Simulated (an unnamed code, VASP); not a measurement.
**LiBiSe2 in VASP and in the unnamed code**

```
Li Bi Se
1.0
     2.04826    1.18256    6.56055
    -2.04826    1.18256    6.56055
     0.00000   -2.36512    6.56055
Li Bi Se
1 1 2
Cartesian
  2.0483 1.1826 6.5606
  0.0000 0.0000 9.8408
  0.0000 0.0000 5.0221
  0.0000 0.0000 14.6595
```

Alike in both runs: task single point; functional r2SCAN; dispersion rVV10; k mesh 8 × 8 × 8; occupations fermi-dirac, width 0.03 eV; no spin polarisation.

|  | VASP | unnamed code |
| --- | --- | --- |
| version | VASP 6.6.1 | unnamed code |
| potentials or method | VASP PAW PBE potentials, release 64 (Li_sv, Bi_d, Se) | plane waves, PAW |
| plane-wave cutoff (eV) | 520 | 500 |
| valence electrons in the cell | 30 | 50 |

```csv
,VASP,unnamed code,unnamed code less VASP
gap on the k mesh at the Fermi level (eV),1.35,1.34,-0.008
rms of the force components (eV/Å),0.015,0.001,-0.0135
```

VASP's potentials were made for PBE, not for r2SCAN. Atom by atom the forces differ by 0.016 eV/Å (rms over components). VASP's potentials hold 30 valence electrons a cell and the unnamed code's 50, so a difference there can come from the potentials and not from the codes.

Neither program's run includes spin-orbit coupling. Noted on VASP's run: the cutoff is under 1.25 times that of the potentials, so the pressure is a little rough.

Cost of the runs:

- unnamed code: 16 s of wall time on 2 threads of an Arm Neoverse V2, started by `dft run input.yaml --threads 2 --pin off --max-ram 2211MiB --backend cpu --events-out ev --progress --plain --runs-dir out`.

Each run was timed once on a shared host, so it is rough. A run may also have computed things that aren't shown. The unnamed code was a development build.
